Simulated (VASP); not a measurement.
Crystal: In2GeO3.

```
CELL_PARAMETERS angstrom
4.23712 0.00000 0.00000
0.00000 4.23712 0.00000
0.00000 0.00000 6.28795
ATOMIC_POSITIONS crystal
In 0.00000 0.50000 0.50000
In 0.50000 0.00000 0.50000
Ge 0.00000 0.00000 0.00000
O 0.00000 0.00000 0.78312
O 0.00000 0.00000 0.21688
O 0.50000 0.50000 0.00000
```

The cell was generated, and may not be a known phase.

```yaml
Program: VASP 6.6.1
Task: relaxation of cell and atoms
Functional: PBE
Potentials_or_basis: VASP PAW PBE potentials, release 64 (In_d, Ge_d, O)
Cutoff: 600 eV
k_mesh: 3 × 3 × 2
Occupations: gaussian, width 0.15 eV
Spin: no spin polarisation
```

At the start: pressure 29.6 GPa; volume 18.81 Å³/atom.

Problem. Where does the relaxation end?

Solution. Over 18 steps the energy falls by 1049.1 meV/atom and the volume is 17.56 Å³/atom (-6.6 %); space group P4/mmm (No. 123, to 0.1 Å) before and after.

Step by step:
```
step  energy change (eV)  largest force (eV/Å)  pressure (GPa)  volume (Å³)
   1              0.0000               24.0767           29.57       112.89
   2             -0.6384                5.1960           -6.00       167.86
   3             -2.2380                4.1300           -8.60       160.64
   4             -3.1010                2.7776           -9.59       155.55
   5             -4.3944                0.5129          -10.80       141.26
   6             -5.2400                0.1287           -9.68       127.19
   7             -5.7050                0.9792           -6.72       120.07
   8             -5.9196                0.6682           -2.99       116.48
   9             -5.9126                0.1649           -0.39       114.83
  10             -5.9297                0.4267           -2.06       115.85
  11             -5.9301                0.3653           -1.85       115.71
  12             -6.0467                0.1643           -1.42       112.76
  13             -6.2693                0.1441            1.38       103.88
  14             -6.2700                0.1554            2.23       102.26
  15             -6.2587                0.4590           -1.16       104.71
  16             -6.2871                0.1550            0.67       103.32
  17             -6.2935                0.0929            0.15       104.62
  18             -6.2944                0.0569           -0.14       105.38
```

Final structure:
```yaml
crystal:
  lattice:
    - [3.91582, 0.00000, 0.00000]
    - [0.00000, 3.91582, 0.00000]
    - [0.00000, 0.00000, 6.87273]
  atoms:
    - { symbol: In, position: [0.00000, 0.50000, 0.50000] }
    - { symbol: In, position: [0.50000, 0.00000, 0.50000] }
    - { symbol: Ge, position: [0.00000, 0.00000, 0.00000] }
    - { symbol: O, position: [0.00000, 0.00000, 0.74312] }
    - { symbol: O, position: [0.00000, 0.00000, 0.25688] }
    - { symbol: O, position: [0.50000, 0.50000, 0.00000] }
```

Caveat: the k points lie up to 0.53 Å⁻¹ apart in the final cell, too coarse for converged energies and pressures of a metal; the relaxation stopped at a loose force limit of 0.08 eV/Å, so its end isn't a converged minimum.

Timing: the PBE cell relaxation behind this (6 atoms in its input) took 15 min of wall time on one MPI rank of Intel Xeon 8481C. Command: `mpirun -np 1 vasp_std > vasp.out`. The host was shared with other jobs, which can slow a run.
